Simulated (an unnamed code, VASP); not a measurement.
## HgSe2: VASP beside the unnamed code

```
CELL_PARAMETERS angstrom
6.86363 0.00000 0.00000
0.00000 6.86363 0.00000
0.00000 0.00000 6.86363
ATOMIC_POSITIONS crystal
Hg 0.50000 0.50000 0.00000
Hg 0.50000 0.00000 0.50000
Hg 0.00000 0.50000 0.50000
Hg 0.00000 0.00000 0.00000
Se 0.09994 0.90006 0.40006
Se 0.90006 0.40006 0.09994
Se 0.40006 0.09994 0.90006
Se 0.59994 0.59994 0.59994
Se 0.90006 0.09994 0.59994
Se 0.09994 0.59994 0.90006
Se 0.59994 0.90006 0.09994
Se 0.40006 0.40006 0.40006
```

Alike in both runs: functional PBE; k mesh 6 × 6 × 6; occupations gaussian, width 0.1 eV; no spin polarisation.

The unnamed code relaxed the structure, and its values are those at the end. VASP's run is a single point on that final structure, the one shown.

|  | VASP | unnamed code |
| --- | --- | --- |
| version | VASP 6.6.1 | unnamed code |
| potentials or method | VASP PAW PBE potentials, release 64 (Hg, Se), cutoff 520 eV | scalar-relativistic, plane waves, PAW |
| valence electrons in the cell | 96 | 208 |

VASP gave:

- gap on the k mesh at the Fermi level (eV): none
- pressure (GPa): 0.1
- rms of the force components (eV/Å): 0.004

Task: Which values does the unnamed code return?

Result: gap on the k mesh at the Fermi level (eV): none; pressure (GPa): -0.1; rms of the force components (eV/Å): 0.000.

A gap of «none» marks a metal or a gap that the smearing closes. VASP's potentials hold 96 valence electrons a cell and the unnamed code's 208, so a difference there can come from the potentials and not from the codes.

Neither program's run includes spin-orbit coupling.

Time and hardware:

|  | VASP | unnamed code |
| --- | --- | --- |
| wall time | not given | 90 s |
| run on | 1 core | 2 threads |
| processor | Intel Xeon Platinum 8259CL (Skylake/Cascade Lake) | Intel Xeon at 2.7 GHz |
| launch command | `mpirun -np 1 vasp_std > vasp.out` | `dft run input.yaml --threads 2 --pin off --max-ram 5120MiB --backend cpu --events-out ev --progress --plain --runs-dir out` |

Each run was timed once on a host shared with other jobs, which can slow it. The unnamed code's time covers its whole relaxation, of 3 steps. The unnamed code was a development build. These times show the scale of the cost.
